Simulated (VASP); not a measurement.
# WS2 (P6_3/mmc) in VASP: relaxation of cell and atoms with PBE+D3(BJ)

Aim: the relaxation of cell and atoms of WS2 with PBE+D3(BJ).

All numbers are computed with VASP 6.6.1; they aren't measurements. Logs are shortened: lines on timing, memory, paths and dates and some standing lists are left out, and cuts for length are marked.

## Step 1: The cell of the first run

Symmetry: P6_3/mmc, No. 194, hexagonal system. Conventional cell: a = 3.180 Å, b = 3.180 Å, c = 12.500 Å, α = 90.00°, β = 90.00°, γ = 120.00°. Within 3.2 Å of W (site symmetry -6m2) lie 6 S at 2.41 Å and 6 W at 3.18 Å. Within 3.2 Å of S (site symmetry 3m) lie 3 W at 2.41 Å and 7 S at 3.12 to 3.18 Å.

## Step 2: Relaxation of cell and atoms, PBE+D3(BJ)

INCAR

```
SYSTEM = WS2
PREC = Accurate ; ENCUT = 600
EDIFF = 1E-6 ; ISMEAR = 0
SIGMA = 0.02 ; LREAL = .FALSE.
LASPH = .TRUE. ; NELM = 60
ALGO = Normal ; ISIF = 3
LWAVE = .FALSE. ; LCHARG = .FALSE.
GGA = PE ; IVDW = 12
IBRION = 2 ; NSW = 100
EDIFFG = -0.002
```

KPOINTS

```
regular mesh
0
G
  15 15 4
  0 0 0
```

POSCAR

```
WS2
1.0
    3.1800000000      0.0000000000      0.0000000000
   -1.5900000000      2.7539607840      0.0000000000
    0.0000000000      0.0000000000     12.5000000000
W S
2 4
Direct
    0.3333333333      0.6666666667      0.2500000000
    0.6666666667      0.3333333333      0.7500000000
    0.3333333333      0.6666666667      0.6250000000
    0.6666666667      0.3333333333      0.1250000000
    0.3333333333      0.6666666667      0.8750000000
    0.6666666667      0.3333333333      0.3750000000
```

Potentials or basis: VASP PAW PBE potentials, release 64 (W_sv, S).

On the command line:

```console
> cat potpaw_PBE.64/W_sv/POTCAR potpaw_PBE.64/S/POTCAR > POTCAR
> mpirun -np 1 vasp_std > vasp.out
```

OUTCAR:

```text
SYSTEM = WS2
   PREC = Accurate
   ENCUT = 600
   EDIFF = 1E-6
   ISMEAR = 0
   LREAL = .FALSE.
   LASPH = .TRUE.
   NELM = 60
   ISIF = 3
   GGA = PE
   IVDW = 12
   IBRION = 2
   NSW = 100
   EDIFFG = -0.002
 IVDW          = 12

 ion  position               nearest neighbor table
   1  0.333  0.667  0.250-   4 2.41   6 2.41   4 2.41   6 2.41   4 2.41   6 2.41
   2  0.667  0.333  0.750-   3 2.41   5 2.41   3 2.41   5 2.41   3 2.41   5 2.41
   3  0.333  0.667  0.625-   2 2.41   2 2.41   2 2.41
   4  0.667  0.333  0.125-   1 2.41   1 2.41   1 2.41
   5  0.333  0.667  0.875-   2 2.41   2 2.41   2 2.41
   6  0.667  0.333  0.375-   1 2.41   1 2.41   1 2.41

  LATTYP: Found a hexagonal cell.
 ALAT       =     3.1800000000
 C/A-ratio  =     3.9308176101

  Lattice vectors:

 A1 = (   3.1800000000,   0.0000000000,   0.0000000000)
 A2 = (  -1.5900000000,   2.7539607840,   0.0000000000)
 A3 = (   0.0000000000,   0.0000000000,  12.5000000000)

Analysis of symmetry for initial positions (statically):
=====================================================================
 Subroutine PRICEL returns:
 Original cell was already a primitive cell.

 Routine SETGRP: Setting up the symmetry group for a
 hexagonal supercell.

 Subroutine GETGRP returns: Found 24 space group operations
 (whereof 12 operations were pure point group operations)
 out of a pool of 24 trial point group operations.

The static configuration has the point symmetry D_3d.
 The point group associated with its full space group is D_6h.

Analysis of symmetry for dynamics (positions and initial velocities):
=====================================================================
 Subroutine PRICEL returns:
 Original cell was already a primitive cell.

 Routine SETGRP: Setting up the symmetry group for a
 hexagonal supercell.

 Subroutine GETGRP returns: Found 24 space group operations
 (whereof 12 operations were pure point group operations)
 out of a pool of 24 trial point group operations.

The dynamic configuration has the point symmetry D_3d.
 The point group associated with its full space group is D_6h.

 Subroutine INISYM returns: Found 24 space group operations
 (whereof 12 operations are pure point group operations),
 and found     1 'primitive' translations

----------------------------------------------------------------------------------------

                                     Primitive cell

  volume of cell :     109.4699

  direct lattice vectors                    reciprocal lattice vectors
     3.180000000  0.000000000  0.000000000     0.314465409  0.181556688  0.000000000
    -1.590000000  2.753960784  0.000000000     0.000000000  0.363113377  0.000000000
     0.000000000  0.000000000 12.500000000     0.000000000  0.000000000  0.080000000

  length of vectors
     3.180000000  3.180000000 12.500000000     0.363113377  0.363113377  0.080000000

  position of ions in fractional coordinates (direct lattice)
     0.333333333  0.666666667  0.250000000
     0.666666667  0.333333333  0.750000000
     0.333333333  0.666666667  0.625000000
     0.666666667  0.333333333  0.125000000
     0.333333333  0.666666667  0.875000000
     0.666666667  0.333333333  0.375000000

  ion indices of the primitive-cell ions
   primitive index   ion index
                 1           1
                 2           2
                 3           3
                 4           4
                 5           5
                 6           6

----------------------------------------------------------------------------------------

 KPOINTS: regular mesh

Automatic generation of k-mesh.
 Grid dimensions read from file:
 generate k-points for:   15   15    4

 Generating k-lattice:

  Cartesian coordinates                     Fractional coordinates (reciprocal lattice)
     0.020964361  0.012103779  0.000000000     0.066666667  0.000000000  0.000000000
     0.000000000  0.024207558  0.000000000     0.000000000  0.066666667  0.000000000
     0.000000000  0.000000000  0.020000000     0.000000000  0.000000000  0.250000000

  Length of vectors
     0.024207558  0.024207558  0.020000000

  Shift w.r.t. Gamma in fractional coordinates (k-lattice)
     0.000000000  0.000000000  0.000000000

 Subroutine IBZKPT returns following result:
 ===========================================

 Found     81 irreducible k-points:

 Following reciprocal coordinates:
            Coordinates               Weight
  0.000000  0.000000  0.000000      1.000000
  0.066667 -0.000000  0.000000      6.000000
  0.133333  0.000000  0.000000      6.000000
  0.200000  0.000000  0.000000      6.000000
  0.266667  0.000000  0.000000      6.000000
  0.333333  0.000000  0.000000      6.000000
[... 16 lines left out ...]
  0.333333  0.200000  0.000000     12.000000
  0.400000  0.200000  0.000000      6.000000
 [... further k-points ...]
   k-points           NKPTS =     81   k-points in BZ     NKDIM =     81   number of bands    NBANDS=     31
   number of dos      NEDOS =    301   number of ions     NIONS =      6
   total plane-waves  NPLWV =  78400
   dimension x,y,z NGX =    28 NGY =   28 NGZ =  100
   dimension x,y,z NGXF=    56 NGYF=   56 NGZF=  200
   ions per type =               2   4
   NGX,Y,Z   is equivalent  to a cutoff of  14.64, 14.64, 13.30 a.u.
   NGXF,Y,Z  is equivalent  to a cutoff of  29.28, 29.28, 26.60 a.u.
 SYSTEM =  WS2
   PREC   = accura    normal or accurate (medium, high low for compatibility)
   ISTART =      0    job   : 0-new  1-cont  2-samecut
   ICHARG =      2    charge: 1-file 2-atom 10-const
   ISPIN  =      1    spin polarized calculation?
   LNONCOLLINEAR =      F non collinear calculations
   LSORBIT =      F    spin-orbit coupling
   LASPH  =      T    aspherical Exc in radial PAW
   ENCUT  =  600.0 eV  44.10 Ry    6.64 a.u.   6.35  6.35 24.97*2*pi/ulx,y,z
   NELM   =     60;   NELMIN=  2; NELMDL= -5     # of ELM steps
   EDIFF  = 0.1E-05   stopping-criterion for ELM
   LREAL  =      F    real-space projection
   EDIFFG = -.2E-02   stopping-criterion for IOM
   NSW    =    100    number of steps for IOM
   IBRION =      2    ionic relax: 0-MD 1-quasi-New 2-CG
   NFREE  =      1    steps in history (QN), initial steepest desc. (CG)
   ISIF   =      3    stress and relaxation
   ISYM   =      2    0-nonsym 1-usesym 2-fastsym
   POTIM  = 0.5000    time-step for ionic-motion
   TEBEG  =    0.0;   TEEND  =   0.0 temperature during run
   PSTRESS=    0.0 pullay stress
   NELECT =      52.0000    total number of electrons
   NUPDOWN=      -1.0000    fix difference up-down
   EMIN   =  10.00;   EMAX   =-10.00  energy-range for DOS
   EFERMI =   0.00;   METHOD = LEGACY
   ISMEAR =     0;   SIGMA  =   0.02  broadening in eV -4-tet -1-fermi 0-gaus
   EFERMI_NEDOS =   21; number of points for ismear=-14 and -15
   IALGO  =     38    algorithm
   IMIX   =      4    mixing-type and parameters
     AMIX     =   0.40;   BMIX     =  1.00
     AMIX_MAG =   1.60;   BMIX_MAG =  1.00
  volume/ion in A,a.u.               =      18.24       123.12
  Fermi-wavevector in a.u.,A,eV,Ry     =   1.277353  2.413847 22.199688  1.631631
  Thomas-Fermi vector in A             =   2.409958
   LORBIT       =      0    0 simple, 1 ext, 2 COOP (PROOUT), +10 PAW based schemes
   GGA     = PE    functional components
   LHFCALC =     F    Hartree Fock is set to
   AEXX    =    0.0000 exact exchange contribution
   IVDW    =    12    specifies the selected vdW correction
   LEPSILON=     F    determine dielectric tensor
   LRPA    =     F    only Hartree local field effects (RPA)
 conjugate gradient relaxation of ions
 non-spin polarized calculation
 Gauss-broadening in eV      SIGMA  =   0.02
  energy-cutoff  :      600.00
  volume of cell :      109.47
 maximum number of plane-waves:      3691
 NGX is ok and might be reduce to    28
   NGX = 13   NGY = 13   NGZ = 49

--------------------------------------- Ionic step        1  -------------------------------------------

 number of electron      51.9999998 magnetization

 Free energy of the ion-electron system (eV)
  ---------------------------------------------------
  ext. energy  EPLUGINS =         0.00000000
  ---------------------------------------------------
  free energy    TOTEN  =       -47.28283497 eV

  energy without entropy =      -47.28283497  energy(sigma->0) =      -47.28283497

------------------------ aborting loop because EDIFF is reached ----------------------------------------

 Edisp (eV)   -2.48643

 E8    (eV) :    -1.0443

  FORCE on cell =-STRESS in cart. coord.  units (eV):
  Direction    XX          YY          ZZ          XY          YZ          ZX
  --------------------------------------------------------------------------------------
  -------------------------------------------------------------------------------------
  Total      -1.44409    -1.44409    -0.23603     0.00000     0.00000     0.00000
  in kB     -21.13539   -21.13539    -3.45452     0.00000     0.00000     0.00000
  external pressure =      -15.24 kB  Pullay stress =        0.00 kB
[... 109 lines left out ...]
  FREE ENERGIE OF THE ION-ELECTRON SYSTEM (eV)
  ---------------------------------------------------
  free  energy   TOTEN  =       -49.7811202174 eV

  energy  without entropy=      -49.7811202174  energy(sigma->0) =      -49.78112022

[... ionic steps 4 to 11 ...]

--------------------------------------- Ionic step       12  -------------------------------------------

 number of electron      51.9999999 magnetization

------------------------ aborting loop because EDIFF is reached ----------------------------------------

 Edisp (eV)   -2.60902

 E8    (eV) :    -1.0964
[... 77 lines left out ...]
  energy  without entropy=      -49.8021659614  energy(sigma->0) =      -49.80216596

--------------------------------------- Ionic step       14  -------------------------------------------

 number of electron      51.9999999 magnetization

 Free energy of the ion-electron system (eV)
  ---------------------------------------------------
  ext. energy  EPLUGINS =         0.00000000
  ---------------------------------------------------
  free energy    TOTEN  =       -47.19154393 eV

  energy without entropy =      -47.19154393  energy(sigma->0) =      -47.19154393

 E-fermi :   7.8066     XC(G=0): -11.0782

 val. band max:        7.7304190691   @ k =   0.0000   0.0000   0.0000
 cond. band min:       8.6772199801   @ k =   0.2000   0.1333   0.0000
 fundamental gap:      0.9468009110
 Fermi energy:         7.8066016868

 k-point     1 :       0.0000    0.0000    0.0000
  band No.  band energies     occupation
      1     -66.9194      2.00000
      2     -66.9194      2.00000
      3     -31.1768      2.00000
      4     -31.1767      2.00000
      5     -30.9988      2.00000
      6     -30.9988      2.00000
[... 805 lines left out ...]
     30      10.7245      0.00000
     31      10.7531      0.00000

 [... further k-points ...]

------------------------ aborting loop because EDIFF is reached ----------------------------------------

 Edisp (eV)   -2.61069

 E8    (eV) :    -1.0971

  FORCE on cell =-STRESS in cart. coord.  units (eV):
  Direction    XX          YY          ZZ          XY          YZ          ZX
  --------------------------------------------------------------------------------------
  -------------------------------------------------------------------------------------
  Total       0.00480     0.00480     0.00399     0.00000     0.00000    -0.00000
  in kB       0.07353     0.07353     0.06106     0.00000     0.00000    -0.00000
  external pressure =        0.07 kB  Pullay stress =        0.00 kB
[... 21 lines left out ...]
  FREE ENERGIE OF THE ION-ELECTRON SYSTEM (eV)
  ---------------------------------------------------
  free  energy   TOTEN  =       -49.8022370815 eV

  energy  without entropy=      -49.8022370815  energy(sigma->0) =      -49.80223708

 reached required accuracy - stopping structural energy minimisation
```

Wall time 73 min (1 thread of Oxide Virtual Turin-like, shared host); peak memory 0.44 GiB.

What came out:

```
Free energy                           : -49.8022 eV
Relaxed volume                        : 17.43 Å³/atom
Relaxed cell                          : a = 3.154 Å, b = 3.154 Å, c = 12.141 Å, α = 90.00°, β = 90.00°, γ = 120.00°
Space group after relaxing (to 0.1 Å) : P6_3/mmc (No. 194)
Energy gained by relaxing             : 5.5 meV/atom
Ionic steps                           : 14
Pressure after relaxing               : 0.0 GPa
Band gap on the k mesh                : 0.95 eV (least direct gap 1.83 eV)
Dispersion energy per atom            : -0.435 eV
```

Step by step:
```
step  energy change (eV)  largest force (eV/Å)  pressure (GPa)  volume (Å³)
   1              0.0000                0.1375           -1.52       109.47
   2             -0.0074                0.3293            1.83       106.74
   3             -0.0119                0.2557            0.51       107.76
   4             -0.0146                0.0714           -0.67       107.53
   5             -0.0164                0.0532           -0.22       107.62
   6             -0.0201                0.0479           -0.21       107.24
   7             -0.0288                0.0339           -0.15       106.08
   8             -0.0309                0.0022            0.17       103.77
   9             -0.0329                0.0237            0.02       104.81
  10             -0.0329                0.0213            0.03       104.67
  11             -0.0325                0.0724           -0.38       104.65
  12             -0.0330                0.0015           -0.07       104.67
  13             -0.0329                0.0054            0.16       104.48
  14             -0.0330                0.0009            0.01       104.60
```

Final structure:
```
CELL_PARAMETERS angstrom
3.15416 0.00000 0.00000
-1.57708 2.73158 0.00000
0.00000 0.00000 12.14065
ATOMIC_POSITIONS crystal
W 0.33333 0.66667 0.25000
W 0.66667 0.33333 0.75000
S 0.33333 0.66667 0.62029
S 0.66667 0.33333 0.12029
S 0.33333 0.66667 0.87971
S 0.66667 0.33333 0.37971
```

Caveat: spin-orbit coupling is left out, which moves the levels of the heavy elements. PBE gaps usually lie below the measured ones, often by a third to a half.
